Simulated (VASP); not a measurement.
# Si2As in VASP: a series of runs

Si2As is run at these levels: PBE; tasks: single point.

All numbers are computed with VASP 6.6.1; they aren't measurements. Logs are shortened: lines on timing, memory, paths and dates and some standing lists are left out, and cuts for length are marked.

### 1 The cell of the first run

The typed cell holds 12 atoms: a = 3.777 Å, b = 6.458 Å, c = 12.557 Å, α = 90.11°, β = 89.37°, γ = 90.00°.

### 2 Single point, PBE

Contents of INCAR:

```
SYSTEM = Si2As
ALGO     = Normal         ! electronic algorithm
EDIFF    = 1E-6           ! SCF threshold, eV
ENCUT    = 500            ! plane-wave cutoff, eV
GGA      = PE             ! functional
GGA_COMPAT= .FALSE.      
ISIF     = 2              ! what is computed and relaxed
ISMEAR   = 0              ! smearing method
LASPH    = .TRUE.         ! aspherical terms in the spheres
LCHARG   = .FALSE.        ! write CHGCAR
LREAL    = .FALSE.        ! projectors in reciprocal space
LWAVE    = .FALSE.        ! write WAVECAR
NBANDS   = 38             ! bands
NELM     = 120            ! most SCF steps
PREC     = Accurate       ! precision mode
SIGMA    = 0.1            ! smearing width, eV
```

Contents of KPOINTS:

```
k-points
0
G
  4 2 1
  0 0 0
```

Contents of POSCAR:

```
Si2As
1.0
    1.8886207650     -3.2709425494     -0.0231077355
   -5.5925975504     -3.2285547963      0.0066241866
    0.0393153264     -0.0477386778    -12.5565327974
Si As
8 4
Direct
    1.0003021122      0.6672185145      0.9671614043
    0.5002299091      0.1674266295      0.9664859745
    0.4979349335      0.8331869251      0.0332186973
    0.9976184510      0.3326660041      0.0332180955
    0.4920981765      0.8342210410      0.2218452577
    0.9926987441      0.3342869220      0.2219063243
    1.0080873756      0.6657235737      0.7785210308
    0.5091822438      0.1655087029      0.7776781932
    0.5112653649      0.8309080436      0.6918682984
    1.0121462987      0.3321218831      0.6917059958
    0.9887732086      0.6684359173      0.3082604401
    0.4896631820      0.1682958432      0.3081302882
```

Potentials or basis: VASP PAW PBE potentials, release 64 (Si, As).

Command:

```console
cat potpaw_PBE.64/Si/POTCAR potpaw_PBE.64/As/POTCAR > POTCAR
mpirun -np 1 vasp_std > vasp.out
```

OUTCAR:

```text
SYSTEM = Si2As
   EDIFF = 1E-6
   ENCUT = 500
   GGA = PE
   ISIF = 2
   ISMEAR = 0
   LASPH = .TRUE.
   LREAL = .FALSE.
   NELM = 120
   PREC = Accurate

 ion  position               nearest neighbor table
   1  0.000  0.667  0.967-   4 2.32   3 2.32   3 2.32   7 2.37
   2  0.500  0.167  0.966-   3 2.32   4 2.32   4 2.33   8 2.37
   3  0.498  0.833  0.033-   2 2.32   1 2.32   1 2.32   5 2.37
   4  0.998  0.333  0.033-   1 2.32   2 2.32   2 2.33   6 2.37
   5  0.492  0.834  0.222-   3 2.37  12 2.41  11 2.43  11 2.43
   6  0.993  0.334  0.222-   4 2.37  11 2.41  12 2.43  12 2.43
   7  0.008  0.666  0.779-   1 2.37  10 2.41   9 2.43   9 2.43
   8  0.509  0.166  0.778-   2 2.37   9 2.41  10 2.43  10 2.43
   9  0.511  0.831  0.692-   8 2.41   7 2.43   7 2.43
  10  0.012  0.332  0.692-   7 2.41   8 2.43   8 2.43
  11  0.989  0.668  0.308-   6 2.41   5 2.43   5 2.43
  12  0.490  0.168  0.308-   5 2.41   6 2.43   6 2.43

  LATTYP: Found a triclinic cell.
 ALAT       =    13.1521077625
 B/A-ratio  =     0.2871859386
 C/A-ratio  =     0.4909944832
 COS(alpha) =     0.0000832960
 COS(beta)  =     0.0017773955
 COS(gamma) =     0.2976647722

  Lattice vectors:

 A1 = (  -1.9279360914,   3.3186812272,  12.5796405329)
 A2 = (  -1.8886207650,   3.2709425494,   0.0231077355)
 A3 = (  -5.5925975504,  -3.2285547963,   0.0066241866)

Analysis of symmetry for initial positions (statically):
=====================================================================
 Subroutine PRICEL returns:
 Original cell was already a primitive cell.

 Routine SETGRP: Setting up the symmetry group for a
 triclinic supercell.

 Subroutine GETGRP returns: Found  1 space group operations
 (whereof  1 operations were pure point group operations)
 out of a pool of  2 trial point group operations.

The static configuration has the point symmetry C_1 .

Analysis of symmetry for dynamics (positions and initial velocities):
=====================================================================
 Subroutine PRICEL returns:
 Original cell was already a primitive cell.

 Routine SETGRP: Setting up the symmetry group for a
 triclinic supercell.

 Subroutine GETGRP returns: Found  1 space group operations
 (whereof  1 operations were pure point group operations)
 out of a pool of  2 trial point group operations.

The dynamic configuration has the point symmetry C_1 .

 Subroutine INISYM returns: Found  1 space group operations
 (whereof  1 operations are pure point group operations),
 and found     1 'primitive' translations

----------------------------------------------------------------------------------------

                                     Primitive cell

  volume of cell :     306.2518

  direct lattice vectors                    reciprocal lattice vectors
     1.888620765 -3.270942549 -0.023107736     0.132373995 -0.229299487  0.001286245
    -5.592597550 -3.228554796  0.006624187    -0.134107287 -0.077431781 -0.000125511
     0.039315326 -0.047738678-12.556532797    -0.000314355  0.000381130 -0.079642252

  length of vectors
     3.777100412  6.457612354 12.556685095     0.264769302  0.154856259  0.079643785

  position of ions in fractional coordinates (direct lattice)
     0.000302112  0.667218514  0.967161404
     0.500229909  0.167426629  0.966485975
     0.497934933  0.833186925  0.033218697
     0.997618451  0.332666004  0.033218095
     0.492098177  0.834221041  0.221845258
     0.992698744  0.334286922  0.221906324
     0.008087376  0.665723574  0.778521031
     0.509182244  0.165508703  0.777678193
     0.511265365  0.830908044  0.691868298
     0.012146299  0.332121883  0.691705996
     0.988773209  0.668435917  0.308260440
     0.489663182  0.168295843  0.308130288

  ion indices of the primitive-cell ions
   primitive index   ion index
                 1           1
                 2           2
                 3           3
                 4           4
                 5           5
                 6           6
                 7           7
                 8           8
                 9           9
                10          10
                11          11
                12          12

----------------------------------------------------------------------------------------

 KPOINTS: k-points

Automatic generation of k-mesh.
 Grid dimensions read from file:
 generate k-points for:    4    2    1

 Generating k-lattice:

  Cartesian coordinates                     Fractional coordinates (reciprocal lattice)
     0.033093499 -0.057324872  0.000321561     0.250000000  0.000000000  0.000000000
    -0.067053643 -0.038715890 -0.000062755     0.000000000  0.500000000  0.000000000
    -0.000314355  0.000381130 -0.079642252     0.000000000 -0.000000000  1.000000000

  Length of vectors
     0.066192326  0.077428129  0.079643785

  Shift w.r.t. Gamma in fractional coordinates (k-lattice)
     0.000000000  0.000000000  0.000000000

 Subroutine IBZKPT returns following result:
 ===========================================

 Found      6 irreducible k-points:

 Following reciprocal coordinates:
            Coordinates               Weight
  0.000000  0.000000  0.000000      1.000000
  0.250000 -0.000000 -0.000000      2.000000
  0.500000 -0.000000 -0.000000      1.000000
 -0.000000  0.500000  0.000000      1.000000
  0.250000  0.500000  0.000000      2.000000
  0.500000  0.500000  0.000000      1.000000
   k-points           NKPTS =      6   k-points in BZ     NKDIM =      6   number of bands    NBANDS=     38
   number of dos      NEDOS =    301   number of ions     NIONS =     12
   total plane-waves  NPLWV = 129024
   dimension x,y,z NGX =    28 NGY =   48 NGZ =   96
   dimension x,y,z NGXF=    56 NGYF=   96 NGZF=  192
   ions per type =               8   4
   NGX,Y,Z   is equivalent  to a cutoff of  12.32, 12.36, 12.71 a.u.
   NGXF,Y,Z  is equivalent  to a cutoff of  24.65, 24.71, 25.42 a.u.
 SYSTEM =  Si2As
   PREC   = accura    normal or accurate (medium, high low for compatibility)
   ISTART =      0    job   : 0-new  1-cont  2-samecut
   ICHARG =      2    charge: 1-file 2-atom 10-const
   ISPIN  =      1    spin polarized calculation?
   LNONCOLLINEAR =      F non collinear calculations
   LSORBIT =      F    spin-orbit coupling
   LASPH  =      T    aspherical Exc in radial PAW
   ENCUT  =  500.0 eV  36.75 Ry    6.06 a.u.   6.89 11.77 22.89*2*pi/ulx,y,z
   NELM   =    120;   NELMIN=  2; NELMDL= -5     # of ELM steps
   EDIFF  = 0.1E-05   stopping-criterion for ELM
   LREAL  =      F    real-space projection
   EDIFFG = 0.1E-04   stopping-criterion for IOM
   NSW    =      0    number of steps for IOM
   IBRION =     -1    ionic relax: 0-MD 1-quasi-New 2-CG
   NFREE  =      0    steps in history (QN), initial steepest desc. (CG)
   ISIF   =      2    stress and relaxation
   ISYM   =      2    0-nonsym 1-usesym 2-fastsym
   POTIM  = 0.5000    time-step for ionic-motion
   TEBEG  =    0.0;   TEEND  =   0.0 temperature during run
   PSTRESS=    0.0 pullay stress
   NELECT =      52.0000    total number of electrons
   NUPDOWN=      -1.0000    fix difference up-down
   EMIN   =  10.00;   EMAX   =-10.00  energy-range for DOS
   EFERMI =   0.00;   METHOD = LEGACY
   ISMEAR =     0;   SIGMA  =   0.10  broadening in eV -4-tet -1-fermi 0-gaus
   EFERMI_NEDOS =   21; number of points for ismear=-14 and -15
   IALGO  =     38    algorithm
   IMIX   =      4    mixing-type and parameters
     AMIX     =   0.40;   BMIX     =  1.00
     AMIX_MAG =   1.60;   BMIX_MAG =  1.00
  volume/ion in A,a.u.               =      25.52       172.22
  Fermi-wavevector in a.u.,A,eV,Ry     =   0.906532  1.713097 11.181268  0.821800
  Thomas-Fermi vector in A             =   2.030231
   LORBIT       =      0    0 simple, 1 ext, 2 COOP (PROOUT), +10 PAW based schemes
   GGA     = PE    functional components
   LHFCALC =     F    Hartree Fock is set to
   AEXX    =    0.0000 exact exchange contribution
   IVDW    =     0    specifies the selected vdW correction
   LEPSILON=     F    determine dielectric tensor
   LRPA    =     F    only Hartree local field effects (RPA)
 non-spin polarized calculation
 Gauss-broadening in eV      SIGMA  =   0.10
  energy-cutoff  :      500.00
  volume of cell :      306.25
 maximum number of plane-waves:      7814
 NGX is ok and might be reduce to    28

 number of electron      52.0000002 magnetization

 Free energy of the ion-electron system (eV)
  ---------------------------------------------------
  ext. energy  EPLUGINS =         0.00000000
  ---------------------------------------------------
  free energy    TOTEN  =       -62.20027528 eV

  energy without entropy =      -62.20027528  energy(sigma->0) =      -62.20027528

 E-fermi :   3.7648     XC(G=0):  -8.3232

 val. band max:        3.3076989449   @ k =   0.0000   0.0000   0.0000
 cond. band min:       4.3754908977   @ k =   0.0000   0.0000   0.0000
 fundamental gap:      1.0677919528
 Fermi energy:         3.7648417840

 k-point     1 :       0.0000    0.0000    0.0000
  band No.  band energies     occupation
      1      -9.3837      2.00000
      2      -9.2743      2.00000
      3      -7.6379      2.00000
      4      -7.3760      2.00000
      5      -7.3315      2.00000
      6      -5.6491      2.00000
[... 30 lines left out ...]
     37       6.6554      0.00000
     38       6.7726      0.00000

 k-point     2 :       0.2500   -0.0000   -0.0000
  band No.  band energies     occupation
      1      -8.8582      2.00000
      2      -8.7574      2.00000
      3      -7.1025      2.00000
      4      -7.0484      2.00000
      5      -7.0292      2.00000
      6      -5.3701      2.00000
[... 30 lines left out ...]
     37       7.6183      0.00000
     38       7.7451      0.00000

 k-point     3 :       0.5000   -0.0000   -0.0000
  band No.  band energies     occupation
      1      -7.5320      2.00000
      2      -7.5304      2.00000
      3      -7.4753      2.00000
      4      -7.4736      2.00000
      5      -5.7831      2.00000
      6      -5.7790      2.00000
[... 30 lines left out ...]
     37       8.1735      0.00000
     38       8.1758      0.00000

 k-point     4 :      -0.0000    0.5000    0.0000
  band No.  band energies     occupation
      1      -8.6713      2.00000
      2      -8.6666      2.00000
      3      -8.5736      2.00000
      4      -8.5690      2.00000
      5      -6.9129      2.00000
      6      -6.9091      2.00000
[... 30 lines left out ...]
     37       7.2604      0.00000
     38       7.2714      0.00000

 k-point     5 :       0.2500    0.5000    0.0000
  band No.  band energies     occupation
      1      -8.1959      2.00000
      2      -8.1915      2.00000
      3      -8.1109      2.00000
      4      -8.1067      2.00000
      5      -6.4304      2.00000
      6      -6.4264      2.00000
[... 30 lines left out ...]
     37       7.2996      0.00000
     38       7.3080      0.00000

 k-point     6 :       0.5000    0.5000    0.0000
  band No.  band energies     occupation
      1      -7.4377      2.00000
      2      -7.4374      2.00000
      3      -7.3930      2.00000
      4      -7.3912      2.00000
      5      -5.6985      2.00000
      6      -5.6954      2.00000
[... 30 lines left out ...]
     37       6.9452      0.00000
     38       6.9851      0.00000

------------------------ aborting loop because EDIFF is reached ----------------------------------------

  FORCE on cell =-STRESS in cart. coord.  units (eV):
  Direction    XX          YY          ZZ          XY          YZ          ZX
  --------------------------------------------------------------------------------------
  -------------------------------------------------------------------------------------
  Total        0.2664711      0.2671968      0.3851432      0.0147940      0.0051036      0.0104982
  in kB        1.3940618      1.3978586      2.0149034      0.0773959      0.0267000      0.0549220
  external PRESSURE =       1.6022746 kB  Pullay stress =       0.0000000 kB

 VOLUME and BASIS-vectors are now :
 -----------------------------------------------------------------------------
  energy-cutoff  :      500.00
  volume of cell :      306.25
      direct lattice vectors                 reciprocal lattice vectors
     1.888620765 -3.270942549 -0.023107736     0.132373995 -0.229299487  0.001286245
    -5.592597550 -3.228554796  0.006624187    -0.134107287 -0.077431781 -0.000125511
     0.039315326 -0.047738678-12.556532797    -0.000314355  0.000381130 -0.079642252

 POSITION                                       TOTAL-FORCE (eV/Angst)
 -----------------------------------------------------------------------------------
     -3.69289     -2.20131    -12.13978         0.009122     -0.000897      0.000165
      0.04639     -2.22291    -12.14616         0.010931      0.007923     -0.012954
     -3.71796     -4.32029     -0.42310        -0.008213     -0.005718      0.012082
      0.02496     -4.33877     -0.43795         0.000520     -0.014956      0.014147
     -3.72735     -4.31354     -2.79145        -0.001612      0.005900      0.021259
      0.01402     -4.33692     -2.80710         0.004750      0.006026      0.029278
     -3.67724     -2.21294     -9.77130        -0.001365     -0.000532     -0.017757
      0.06660     -2.23699     -9.77561        -0.016305      0.005326     -0.046783
     -3.65415     -4.38798     -8.69378        -0.005013     -0.005743      0.035165
     -1.80729     -1.14502     -8.68351         0.014873      0.006099      0.036520
     -1.85876     -5.40702     -3.88910         0.002154     -0.005915     -0.028172
     -0.00431     -2.15972     -3.87925        -0.009840      0.002488     -0.042951
 -----------------------------------------------------------------------------------
    total drift:                                0.000087     -0.000088      0.000009

  FREE ENERGIE OF THE ION-ELECTRON SYSTEM (eV)
  ---------------------------------------------------
  free  energy   TOTEN  =       -62.2002752761 eV

  energy  without entropy=      -62.2002752761  energy(sigma->0) =      -62.20027528
```

It took 3.5 min on 1 thread of Intel Xeon 8481C, shared host; peak memory 0.36 GiB.

What came out:

```
Free energy            : -62.2003 eV
Pressure               : 0.2 GPa
Largest force          : 0.050 eV/Å
Band gap on the k mesh : 1.07 eV
```

Forces in eV/Å, atoms in the order of the input:
```
Si   0.009 -0.001  0.000
Si   0.011  0.008 -0.013
Si  -0.008 -0.006  0.012
Si   0.001 -0.015  0.014
Si  -0.002  0.006  0.021
Si   0.005  0.006  0.029
Si  -0.001 -0.001 -0.018
Si  -0.016  0.005 -0.047
As  -0.005 -0.006  0.035
As   0.015  0.006  0.037
As   0.002 -0.006 -0.028
As  -0.010  0.002 -0.043
```

Caveat: the k points lie up to 0.50 Å⁻¹ apart. A k mesh can miss the band edges.

(Part 1 of 2 ends here.)
